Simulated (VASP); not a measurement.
SnTe: single point with PBEsol

Crystal: SnTe.

```
Sn Te
1.0
    -0.09656    3.66609    3.56511
     3.40246    0.05870    3.40985
     3.57452    3.68289   -0.11336
Sn Te
1 1
Direct
  0.99376 0.00981 0.99788
  0.75345 0.75354 0.74721
```

```json
{"Program": "VASP 6.6.1", "Task": "single point", "Functional": "PBEsol", "Potentials or basis": "VASP PAW PBE potentials, release 64 (Sn_d, Te)", "Cutoff": "500 eV", "k mesh": "4 × 4 × 4", "Occupations": "fermi-dirac, width 0.05 eV", "Spin": "no spin polarisation"}
```

* Pressure: -0.9 GPa
* Largest force: 0.353 eV/Å
* Band gap on the k mesh: zero (bands 10 and 11 overlap by 0.06 eV)

Forces on the atoms (eV/Å):
```
Sn  -0.132  0.321 -0.064
Te   0.132 -0.321  0.064
```

Stress tensor (GPa, compression positive):
```
-0.98 -0.08  0.37
-0.08 -0.76 -0.27
 0.37 -0.27 -0.98
```

Levels at points of the mesh, in eV from the Fermi level:
| k point | band 8 | band 9 | band 10 | band 11 | band 12 | band 13 |
| --- | --- | --- | --- | --- | --- | --- |
| (0.00, 0.00, 0.00) | -2.19 | -2.11 | -1.90 | 0.57 | 0.95 | 1.34 |
| (0.50, 0.00, 0.00) | -2.65 | -2.54 | -2.16 | 1.49 | 2.06 | 3.22 |
| (0.00, 0.50, 0.00) | -2.86 | -2.54 | -2.22 | 1.53 | 1.91 | 3.73 |
| (0.50, 0.50, 0.00) | -3.39 | -3.28 | -0.83 | -0.06 | 3.88 | 3.94 |
| (0.00, 0.00, 0.50) | -2.63 | -2.48 | -2.05 | 1.47 | 2.14 | 3.22 |
| (0.50, 0.00, 0.50) | -3.31 | -3.17 | -0.69 | 0.04 | 3.87 | 3.96 |
| (0.00, 0.50, 0.50) | -3.36 | -3.33 | -0.84 | -0.07 | 3.88 | 3.93 |
| (0.50, 0.50, 0.50) | -2.86 | -2.43 | -2.19 | 1.42 | 2.05 | 3.53 |

Run time: 41 s on 1 thread of Intel Xeon 8481C, with other jobs on the host, peak memory 0.25 GiB.

Caveat: the k points lie up to 0.40 Å⁻¹ apart; semilocal functionals underestimate gaps, and a narrow one can read as zero; the PAW data sets were made with another functional, which shifts forces and pressure a little; spin-orbit coupling is left out, which moves the levels of the heavy elements.
